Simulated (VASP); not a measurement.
# Pt (Fm-3m) in VASP: single point with PBEsol+D3(BJ)

Aim: the single point of Pt with PBEsol+D3(BJ).

All numbers are computed with VASP 6.6.1; they aren't measurements. Logs are shortened: lines on timing, memory, paths and dates and some standing lists are left out, and cuts for length are marked.

## Step 1: The cell of the first run

It takes space group Fm-3m (No. 225, cubic). Conventional cell: a = 3.882 Å, b = 3.882 Å, c = 3.882 Å, α = 90.00°, β = 90.00°, γ = 90.00°. Within 3.6 Å of Pt (site symmetry m-3m) lie 12 Pt at 2.75 Å.

## Step 2: Single point, PBEsol+D3(BJ)

File INCAR:

```
PREC     = Accurate       # precision mode
ENCUT    = 500            # plane-wave cutoff, eV
EDIFF    = 1E-6           # SCF threshold, eV
ISMEAR   = 1              # smearing method
SIGMA    = 0.05           # smearing width, eV
LREAL    = F              # projectors in reciprocal space
LASPH    = T              # aspherical terms in the spheres
NELM     = 120            # most SCF steps
ALGO     = Normal         # electronic algorithm
ISIF     = 2              # what is computed and relaxed
LWAVE    = F              # write WAVECAR
LCHARG   = F              # write CHGCAR
GGA      = PS             # functional
IVDW     = 12             # dispersion correction
NBANDS   = 11             # bands
GGA_COMPAT= F
```

File KPOINTS:

```
Automatic mesh
0
Gamma
  10 10 10
```

File POSCAR:

```
Pt
1.0
    0.0000000000      1.9412446172      1.9412446172
    1.9412446172      0.0000000000      1.9412446172
    1.9412446172      1.9412446172      0.0000000000
Pt
1
Direct
    0.0000000000      0.0000000000      0.0000000000
```

Potentials or basis: VASP PAW PBE potentials, release 64 (Pt).

Started as:

```bash
$ cat potpaw_PBE.64/Pt/POTCAR > POTCAR
$ mpirun -np 1 vasp_std > vasp.out
```

OUTCAR:

```text
PREC = Accurate
   ENCUT = 500
   EDIFF = 1E-6
   ISMEAR = 1
   LREAL = F
   LASPH = T
   NELM = 120
   ISIF = 2
   GGA = PS
   IVDW = 12
 IVDW          = 12

 ion  position               nearest neighbor table
   1  0.000  0.000  0.000-

  LATTYP: Found a face centered cubic cell.
 ALAT       =     3.8824892344

  Lattice vectors:

 A1 = (   0.0000000000,   1.9412446172,   1.9412446172)
 A2 = (   1.9412446172,   0.0000000000,   1.9412446172)
 A3 = (   1.9412446172,   1.9412446172,   0.0000000000)

Analysis of symmetry for initial positions (statically):
=====================================================================
 Subroutine PRICEL returns:
 Original cell was already a primitive cell.

 Routine SETGRP: Setting up the symmetry group for a
 face centered cubic supercell.

 Subroutine GETGRP returns: Found 48 space group operations
 (whereof 48 operations were pure point group operations)
 out of a pool of 48 trial point group operations.

The static configuration has the point symmetry O_h .

Analysis of symmetry for dynamics (positions and initial velocities):
=====================================================================
 Subroutine PRICEL returns:
 Original cell was already a primitive cell.

 Routine SETGRP: Setting up the symmetry group for a
 face centered cubic supercell.

 Subroutine GETGRP returns: Found 48 space group operations
 (whereof 48 operations were pure point group operations)
 out of a pool of 48 trial point group operations.

The dynamic configuration has the point symmetry O_h .

 Subroutine INISYM returns: Found 48 space group operations
 (whereof 48 operations are pure point group operations),
 and found     1 'primitive' translations

----------------------------------------------------------------------------------------

                                     Primitive cell

  volume of cell :      14.6309

  direct lattice vectors                    reciprocal lattice vectors
     0.000000000  1.941244617  1.941244617    -0.257566715  0.257566715  0.257566715
     1.941244617  0.000000000  1.941244617     0.257566715 -0.257566715  0.257566715
     1.941244617  1.941244617  0.000000000     0.257566715  0.257566715 -0.257566715

  length of vectors
     2.745334466  2.745334466  2.745334466     0.446118638  0.446118638  0.446118638

  position of ions in fractional coordinates (direct lattice)
     0.000000000  0.000000000  0.000000000

  ion indices of the primitive-cell ions
   primitive index   ion index
                 1           1

----------------------------------------------------------------------------------------

 KPOINTS: Automatic mesh
[... 79 lines left out ...]
   NELECT =      10.0000    total number of electrons
   NUPDOWN=      -1.0000    fix difference up-down
   EMIN   =  10.00;   EMAX   =-10.00  energy-range for DOS
   EFERMI =   0.00;   METHOD = LEGACY
   ISMEAR =     1;   SIGMA  =   0.05  broadening in eV -4-tet -1-fermi 0-gaus
   EFERMI_NEDOS =   21; number of points for ismear=-14 and -15
   IALGO  =     38    algorithm
   IMIX   =      4    mixing-type and parameters
     AMIX     =   0.40;   BMIX     =  1.00
     AMIX_MAG =   1.60;   BMIX_MAG =  1.00
  volume/ion in A,a.u.               =      14.63        98.73
  Fermi-wavevector in a.u.,A,eV,Ry     =   1.442064  2.725106 28.293980  2.079549
  Thomas-Fermi vector in A             =   2.560626
   LORBIT       =      0    0 simple, 1 ext, 2 COOP (PROOUT), +10 PAW based schemes
   GGA     = PS    functional components
   LHFCALC =     F    Hartree Fock is set to
   AEXX    =    0.0000 exact exchange contribution
   IVDW    =    12    specifies the selected vdW correction
   LEPSILON=     F    determine dielectric tensor
   LRPA    =     F    only Hartree local field effects (RPA)
 non-spin polarized calculation
 Methfessel and Paxton  Order N= 1 SIGMA  =   0.05
  energy-cutoff  :      500.00
  volume of cell :       14.63
 maximum number of plane-waves:       388
   NGX =  9   NGY =  9   NGZ =  9

 number of electron      10.0000000 magnetization

 Free energy of the ion-electron system (eV)
  ---------------------------------------------------
  ext. energy  EPLUGINS =         0.00000000
  ---------------------------------------------------
  free energy    TOTEN  =        -6.93961185 eV

  energy without entropy =       -6.93977108  energy(sigma->0) =       -6.93966493

 E-fermi :  11.7255     XC(G=0): -13.8076

 val. band max:       11.7194425577   @ k =   0.5000   0.5000   0.0000
 cond. band min:      11.7469929003   @ k =   0.5000   0.0000   0.0000
 fundamental gap:      0.0275503426
 Fermi energy:        11.7255416002

 k-point     1 :       0.0000    0.0000    0.0000
  band No.  band energies     occupation
      1       1.0463      2.00000
      2       7.6972      2.00000
      3       7.6972      2.00000
      4       7.6972      2.00000
      5       9.9862      2.00000
      6       9.9862      2.00000
      7      26.2235      0.00000
      8      31.3532      0.00000
      9      31.3532      0.00000
     10      31.3532      0.00000
     11      36.7618      0.00000
[... 309 lines left out ...]
 k-point    24 :       0.4000    0.3000    0.0000
  band No.  band energies     occupation
      1       4.7381      2.00000
      2       5.3925      2.00000
      3       8.9027      2.00000
      4      10.3088      2.00000
      5      11.6432      2.04185
      6      11.8898     -0.00003
      7      23.8445      0.00000
      8      26.1740      0.00000
      9      26.7577      0.00000
     10      31.9068      0.00000
     11      34.0840      0.00000

 [... further k-points ...]

------------------------ aborting loop because EDIFF is reached ----------------------------------------

 Edisp (eV)   -0.77215

 E8    (eV) :    -0.5280

  FORCE on cell =-STRESS in cart. coord.  units (eV):
  Direction    XX          YY          ZZ          XY          YZ          ZX
  --------------------------------------------------------------------------------------
  -------------------------------------------------------------------------------------
  Total      -0.03415    -0.03415    -0.03415    -0.00000    -0.00000    -0.00000
  in kB      -3.73969    -3.73969    -3.73969    -0.00000    -0.00000    -0.00000
  external pressure =       -3.74 kB  Pullay stress =        0.00 kB

 VOLUME and BASIS-vectors are now :
 -----------------------------------------------------------------------------
  energy-cutoff  :      500.00
  volume of cell :       14.63
      direct lattice vectors                 reciprocal lattice vectors
     0.000000000  1.941244617  1.941244617    -0.257566715  0.257566715  0.257566715
     1.941244617  0.000000000  1.941244617     0.257566715 -0.257566715  0.257566715
     1.941244617  1.941244617  0.000000000     0.257566715  0.257566715 -0.257566715

 POSITION                                       TOTAL-FORCE (eV/Angst)
 -----------------------------------------------------------------------------------
      0.00000      0.00000      0.00000        -0.000000      0.000000      0.000000
 -----------------------------------------------------------------------------------
    total drift:                                0.000000      0.000000      0.000000

  FREE ENERGIE OF THE ION-ELECTRON SYSTEM (eV)
  ---------------------------------------------------
  free  energy   TOTEN  =        -7.7117664770 eV

  energy  without entropy=       -7.7119257106  energy(sigma->0) =       -7.71181955
```

OSZICAR:

```text
N       E                     dE             d eps       ncg     rms          rms(c)
DAV:   1     0.392385606767E+02    0.39239E+02   -0.52541E+03  1074   0.821E+02
DAV:   2    -0.678663920173E+01   -0.46025E+02   -0.44591E+02  1169   0.177E+02
DAV:   3    -0.737776291840E+01   -0.59112E+00   -0.58794E+00  1205   0.193E+01
DAV:   4    -0.738000542458E+01   -0.22425E-02   -0.22423E-02  1186   0.139E+00
DAV:   5    -0.738002240748E+01   -0.16983E-04   -0.16982E-04  1217   0.112E-01    0.146E+01
DAV:   6    -0.699187499894E+01    0.38815E+00   -0.85628E-01  1109   0.739E+00    0.751E+00
DAV:   7    -0.694401788934E+01    0.47857E-01   -0.15792E-01  1202   0.308E+00    0.262E+00
DAV:   8    -0.693970538750E+01    0.43125E-02   -0.41111E-03  1133   0.596E-01    0.469E-01
DAV:   9    -0.693960716970E+01    0.98218E-04   -0.57249E-05  1211   0.583E-02    0.161E-02
DAV:  10    -0.693961171922E+01   -0.45495E-05   -0.15063E-06  1181   0.862E-03    0.316E-03
DAV:  11    -0.693961184753E+01   -0.12831E-06   -0.64904E-08   628   0.224E-03
   1 F= -.77117665E+01 E0= -.77118196E+01  d E =0.159234E-03
```

It took 7.6 s on 1 thread of Intel Xeon 8481C, shared host; peak memory 0.13 GiB.

Results:

```yaml
Free_energy: -7.7118 eV
Pressure: -0.4 GPa
Band_gap_on_the_k_mesh: zero (bands 5 and 6 overlap by 2.32 eV)
Dispersion_energy_per_atom: -0.772 eV
```

Caveat: the PAW data sets were made with another functional, which shifts forces and pressure a little; spin-orbit coupling is left out, which moves the levels of the heavy elements.

The gap in the log of VASP goes by the Fermi energy; the results here count the filled bands.